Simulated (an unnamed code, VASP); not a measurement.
# HfO2 in VASP and in the unnamed code

```xyz
3
Lattice="0.0000 2.5575 2.5575 2.5575 0.0000 2.5575 2.5575 2.5575 0.0000" Properties=species:S:1:pos:R:3 pbc="T T T"
Hf    0.0000    0.0000    0.0000
O     3.8363    3.8363    3.8363
O     1.2788    1.2788    1.2788
```

Alike in both runs: task single point; functional PBE-based screened hybrid with a share of 0.25 of exact exchange and HFSCREEN = 0.4; k mesh 5 × 5 × 5; occupations fermi-dirac, width 0.05 eV; no spin polarisation.

|  | VASP | unnamed code |
| --- | --- | --- |
| version | VASP 6.6.1 | unnamed code |
| potentials or method | VASP PAW PBE potentials, release 64 (Hf_pv, O) | unnamed-code PAW |
| plane-wave cutoff (eV) | 520 | 420 |
| valence electrons in the cell | 22 | 38 |

The unnamed code gave:

```
gap on the k mesh at the Fermi level (eV) : 5.20
least direct gap on the mesh (eV)         : 5.46
pressure (GPa)                            : -8.2
```

What did VASP give for the same quantities?

gap on the k mesh at the Fermi level (eV): 5.11; least direct gap on the mesh (eV): 5.40; pressure (GPa): -12.5.

VASP's potentials were made for PBE, not for PBE-based screened hybrid. VASP's potentials hold 22 valence electrons a cell and the unnamed code's 38, so a difference there can come from the potentials and not from the codes.

The k mesh is coarse, so the values compare programs but aren't converged. Spin-orbit coupling is off throughout. Noted on the unnamed code's run: odd divisions of the mesh miss points on the zone boundary, where band edges often lie, so the gap on the mesh can be too wide.

Time and hardware:

- unnamed code: 14 s of wall time on 2 threads of an Intel Xeon 6975P-C (Granite Rapids), started by `dft run input.yaml --threads 2 --pin off --max-ram 5632MiB --backend cpu --events-out ev --progress --plain --runs-dir out`.

Each time is that of a single run on a shared host, so it is rough. A run may also have computed things that aren't shown. The unnamed code was a development build.
